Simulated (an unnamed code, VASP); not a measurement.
# ReB3 in VASP and in the unnamed code

```
Re B
1.0
     2.91120   -0.07420   -0.00355
     0.07521    2.91515   -0.00182
    -0.00368    0.00515    7.97284
Re B
2 6
Direct
  0.60213 0.49996 0.25028
  0.60155 0.49990 0.75029
  0.10687 0.00011 0.38708
  0.10687 0.99993 0.88702
  0.10730 0.99997 0.11303
  0.10782 0.00003 0.61307
  0.18340 0.49998 0.99959
  0.18406 0.50012 0.49964
```

Change from the starting cell: the structure that the rattled cell fell into.

Alike in both runs: functional PBE; k mesh 6 × 6 × 2; occupations gaussian, width 0.1 eV; no spin polarisation.

The unnamed code relaxed the structure, and its values are those at the end. VASP's run is a single point on that final structure, the one shown.

|  | VASP | unnamed code |
| --- | --- | --- |
| version | VASP 6.6.1 | unnamed code |
| potentials or method | VASP PAW PBE potentials, release 64 (Re, B) | scalar-relativistic, plane waves, PAW |
| plane-wave cutoff (eV) | 520 | 420 |
| valence electrons in the cell | 32 | 48 |

|  | VASP | unnamed code | unnamed code less VASP |
| --- | --- | --- | --- |
| gap on the k mesh at the Fermi level (eV) | none | none | - |
| pressure (GPa) | 1.1 | 0.1 | -1.03 |
| rms of the force components (eV/Å) | 0.025 | 0.005 | -0.0196 |

A gap of «none» marks a metal or a gap that the smearing closes. VASP's potentials hold 32 valence electrons a cell and the unnamed code's 48, so a difference there can come from the potentials and not from the codes.

The k mesh is coarse, so the values compare programs but aren't converged. Spin-orbit coupling is off throughout.

Run times:

- unnamed code: 114 s of wall time on 1 thread of an Intel Xeon at 2.5 GHz (Skylake/Cascade Lake), started by `dft run input.yaml --threads 1 --pin off --max-ram 2560MiB --backend cpu --events-out ev --progress --plain --runs-dir out`.

Each run was timed once on a host shared with other jobs, which can slow it. The unnamed code's time covers its whole relaxation, of 8 steps. The unnamed code was a development build.
